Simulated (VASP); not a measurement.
# Fe: relaxation of cell and atoms with RPBE

The system is Fe.

```xyz
1
Lattice="-1.4332 1.4332 1.4332 1.4332 -1.4332 1.4332 1.4332 1.4332 -1.4332" Properties=species:S:1:pos:R:3 pbc="T T T"
Fe    0.0000    0.0000    0.0000
```

* Program: VASP 6.6.1
* Task: relaxation of cell and atoms
* Functional: RPBE
* Potentials or basis: VASP PAW PBE potentials, release 64 (Fe)
* Cutoff: 600 eV
* k mesh: 15 × 15 × 15
* Occupations: fermi-dirac, width 0.1 eV
* Spin: no spin polarisation
* Dipole correction: no
* Further INCAR settings: ALGO = Normal; EDIFF = 1e-07; IBRION = 2; EDIFFG = -0.01; NSW = 80; ISIF = 3

```
Relaxed volume                        : 10.75 Å³/atom
Relaxed cell                          : a = 2.408 Å, b = 2.408 Å, c = 2.408 Å, α = 109.47°, β = 109.47°, γ = 109.47°
Space group after relaxing (to 0.1 Å) : Im-3m (No. 229)
Energy gained by relaxing             : 63.2 meV/atom
Ionic steps                           : 4
Pressure after relaxing               : 0.0 GPa
Band gap on the k mesh                : zero (bands 4 and 5 overlap by 1.81 eV)
```

The path:
```tsv
step	energy change (eV)	largest force (eV/Å)	pressure (GPa)	volume (Å³)
1	0.0000	0.0000	-17.95	11.78
2	0.0371	0.0000	33.02	9.67
3	-0.0632	0.0000	-0.47	10.77
4	-0.0632	0.0000	-0.03	10.75
```

Final structure:
```xyz
1
Lattice="-1.3902 1.3902 1.3902 1.3902 -1.3902 1.3902 1.3902 1.3902 -1.3902" Properties=species:S:1:pos:R:3 pbc="T T T"
Fe    2.7804    0.0000    0.0000
```

Levels at points of the mesh, in eV from the Fermi level:
| k point | band 2 | band 3 | band 4 | band 5 | band 6 | band 7 |
| --- | --- | --- | --- | --- | --- | --- |
| (0.00, 0.00, 0.00) | -1.72 | -1.72 | -1.72 | -0.04 | -0.04 | 25.36 |

Run time: 23 s on 1 thread of Intel(R) Xeon(R) Platinum 8488C (Sapphire Rapids), on a shared host, peak memory 0.13 GiB.

Caveat: the PAW data sets were made with another functional, which shifts forces and pressure a little; the run has no spin polarisation. Spin polarisation is off, so any magnetic state and its effect on volume and gap are missing.
